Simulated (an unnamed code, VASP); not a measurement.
**One calculation of TiSi, two programs**

The input INCAR:

```
PREC = Accurate
ENCUT = 500
EDIFF = 1E-6
ISMEAR = -1
SIGMA = 0.05
LREAL = F
LASPH = T
NELM = 120
ALGO = Normal
ISIF = 2
LWAVE = F
LCHARG = F
GGA = PE
NBANDS = 15
GGA_COMPAT = F
```

KPOINTS

```
Automatic mesh
0
Gamma
  14 14 14
```

POSCAR

```
TiSi
1.0
    3.1142322489      0.0000000000      0.0000000000
    0.0000000000      3.1142322489      0.0000000000
    0.0000000000      0.0000000000      3.1142322489
Ti Si
1 1
Direct
    0.0000000000      0.0000000000      0.0000000000
    0.5000000000      0.5000000000      0.5000000000
```

Input for the unnamed code:

```yaml
crystal:
  lattice:
    - [3.1142322489, 0.0, 0.0]
    - [0.0, 3.1142322489, 0.0]
    - [0.0, 0.0, 3.1142322489]
  atoms:
    - { symbol: Ti, position: [0.0, 0.0, 0.0] }
    - { symbol: Si, position: [0.5, 0.5, 0.5] }
kpoints:
  mp_grid: { grid: [14, 14, 14] }
scf:
  occupations: { method: fermi_dirac, width: 0.05 }
hamiltonian:
  xc: pbe
  pseudopotentials: { kind: all_electron, datasets: crystal }
output:
  forces: true
  stress: true
  eigenvalues: true
```

Alike in both runs: task single point; functional PBE; k mesh 14 × 14 × 14; occupations fermi-dirac, width 0.05 eV; no spin polarisation.

|  | VASP | unnamed code |
| --- | --- | --- |
| version | VASP 6.6.1 | unnamed code |
| potentials or method | VASP PAW PBE potentials, release 64 (Ti_sv, Si), cutoff 500 eV | all-electron PAW with datasets made for the crystal, scalar-relativistic |

|  | VASP | unnamed code | unnamed code less VASP |
| --- | --- | --- | --- |
| pressure (GPa) | -0.1 | 0.0 | +0.10 |

The unnamed code ran all-electron here, and VASP with PAW potentials.

Time and hardware:

- unnamed code: 5.4 s of wall time on 1 thread of an Arm Neoverse V2, started by `dft run input.yaml --threads 1 --pin off --max-ram 2048MiB --backend cpu --events-out ev --progress --plain --runs-dir out`.

Each time is that of a single run on a shared host, so it is rough. A run may also have computed things that aren't shown. The unnamed code was a development build.
